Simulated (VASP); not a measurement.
Here is a VASP 6.6.1 calculation.

The input INCAR:

```
PREC = Accurate
ENCUT = 400
EDIFF = 1E-6
ISMEAR = 1
SIGMA = 0.1
LREAL = False
LASPH = True
NELM = 120
ALGO = Normal
ISIF = 2
LWAVE = False
LCHARG = False
LDIPOL = True
IDIPOL = 3
DIPOL = 0.5 0.5 0.494
GGA = PE
NBANDS = 56
GGA_COMPAT = False
NELMDL = -8
```

File KPOINTS:

```
Automatic mesh
0
Gamma
  10 10 1
```

File POSCAR:

```
TiAg
1.0
    2.9363250569      0.0000000000      0.0000000000
   -1.4681625285      2.5429320930      0.0000000000
    0.0000000000      0.0000000000     28.5332171748
Ti Ag
4 4
Direct
    0.3333333333      0.6666666667      0.2102812299
    0.6666666667      0.3333333333      0.2857528318
    0.3333333333      0.6666666667      0.3702804322
    0.6666666667      0.3333333333      0.4484182232
    0.0000000000      1.0000000000      0.5315654226
    0.6666666667      0.3333333333      0.6171344085
    0.3333333333      0.6666666667      0.7008169343
    0.0000000000      1.0000000000      0.7844808699
```

Potentials or basis: VASP PAW PBE potentials, release 64 (Ti_sv, Ag).

The run is started by

```bash
$ cat potpaw_PBE.64/Ti_sv/POTCAR potpaw_PBE.64/Ag/POTCAR > POTCAR
$ mpirun -np 1 vasp_std > vasp.out
```

Estimate the largest force.

0.063 eV/Å.

What does it give for the band gap on the k mesh?

Zero (bands 46 and 47 overlap by 0.93 eV).

Forces in eV/Å, atoms in the order of the input:
```
Ti   0.000  0.000  0.018
Ti   0.000  0.000 -0.063
Ti   0.000  0.000  0.052
Ti   0.000  0.000  0.018
Ag   0.000  0.000  0.017
Ag   0.000  0.000 -0.005
Ag   0.000  0.000 -0.018
Ag   0.000  0.000 -0.018
```

Run time: the PBE single point behind this (8 atoms in its input) needed 11 min of wall time on one MPI rank of Intel Xeon 8259CL. The host was shared with other jobs, which can slow a run.
